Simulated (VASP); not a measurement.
A run of VASP 6.6.1 is set up as follows.

Contents of INCAR:

```
PREC = Accurate
ENCUT = 520
EDIFF = 1E-6
ISMEAR = -1
SIGMA = 0.01
LREAL = F
LASPH = T
NELM = 200
ALGO = Normal
ISIF = 2
LWAVE = F
LCHARG = F
ISPIN = 2
MAGMOM = 0.043 0.043 0.043 0.043 0.043 0.043 0.043 0.043 0.043 0.043 0.043 0.043 0.043 0.043 0.043 0.043 0.043 0.043 0.043 0.043 0.043 0.043 0.043
LORBIT = 11
NUPDOWN = 1.0
GGA = PE
NBANDS = 86
GGA_COMPAT = F
```

File KPOINTS:

```
Automatic mesh
0
Gamma
  1 1 1
```

POSCAR

```
GaSi7O15
1.0
    0.0000000000      5.0813926900      7.0944098900
    5.0813926900      0.0000000000      7.0944098900
    5.0813926900      5.0813926900      0.0000000000
Si Ga O
7 1 15
Direct
    0.2374926675      0.2879156550      0.5479518441
    0.7299826461      0.7814982475      1.0335897732
   -0.0132705725      0.7164801526      0.2685507839
    0.6904461810      0.0234014933      0.5692812974
    0.3425740716      0.9322586685      0.3948298703
    0.8484291522      0.4254549538      0.8836015207
    0.0083457544      0.0449890551      0.2332220745
    0.5403237257      0.4746511787      0.6805394074
    0.0747550422      0.3778081801      0.7565607521
    0.5595638030      0.8801060439      0.2341274636
    1.1055869074      0.8236701009      0.1907039722
    0.7799857168     -0.1560096471      0.4518047355
    0.9395550953      0.7148720075      1.0725952390
    0.1858659157      1.0511416911      0.2376536057
    0.7173466349      0.4900638661      0.7275192607
   -0.1150137482      0.2164957617      0.0489806702
    0.3511702113      0.7321675319      0.5497493356
    0.2658415909      0.0921876236      0.5282218177
    0.7311765294      0.5995075086      1.0203826479
    0.4540773619      0.2326252780      0.5537847170
    0.8405774505      0.0993115752      0.4555768524
    0.1519371631      0.4714798749      0.3489869251
    0.6861109279      0.9473564330      0.8152953726
```

Potentials or basis: VASP PAW PBE potentials, release 64 (Si, Ga_d, O).

Run with:

```sh
$ cat potpaw_PBE.64/Si/POTCAR potpaw_PBE.64/Ga_d/POTCAR potpaw_PBE.64/O/POTCAR > POTCAR
$ mpirun -np 1 vasp_gam > vasp.out
```

Task: Predict the pressure.

Result: 3.6 GPa.

Task: Estimate the largest force.

Result: 0.636 eV/Å.

Forces in eV/Å, atoms in the order of the input:
```
Si   0.086 -0.044  0.019
Si   0.122 -0.043 -0.045
Si   0.348  0.004 -0.161
Si  -0.069 -0.010 -0.077
Si   0.048  0.011  0.158
Si   0.098  0.040 -0.132
Si   0.095 -0.016  0.091
Ga   0.130 -0.033 -0.150
O    0.081  0.156  0.029
O   -0.004 -0.118 -0.030
O    0.001  0.191  0.077
O   -0.504  0.172  0.065
O    0.086 -0.016  0.119
O    0.093 -0.150  0.262
O    0.039 -0.272  0.229
O   -0.022 -0.241 -0.175
O   -0.113 -0.082 -0.240
O    0.101  0.240 -0.081
O   -0.048  0.206  0.145
O   -0.580 -0.184 -0.184
O    0.014  0.142  0.085
O    0.011  0.015 -0.031
O   -0.014  0.031  0.028
```

Caveat: the k points lie up to 0.98 Å⁻¹ apart, too coarse for converged energies, forces and pressures; the total moment is fixed, so each spin has its own Fermi level and the state may be an excited one.

Run time: the PBE single point behind this (23 atoms in its input) took 68 s (wall time) on one MPI rank of AMD EPYC 9R45 (Zen 5). The host was shared, so the time is rough.
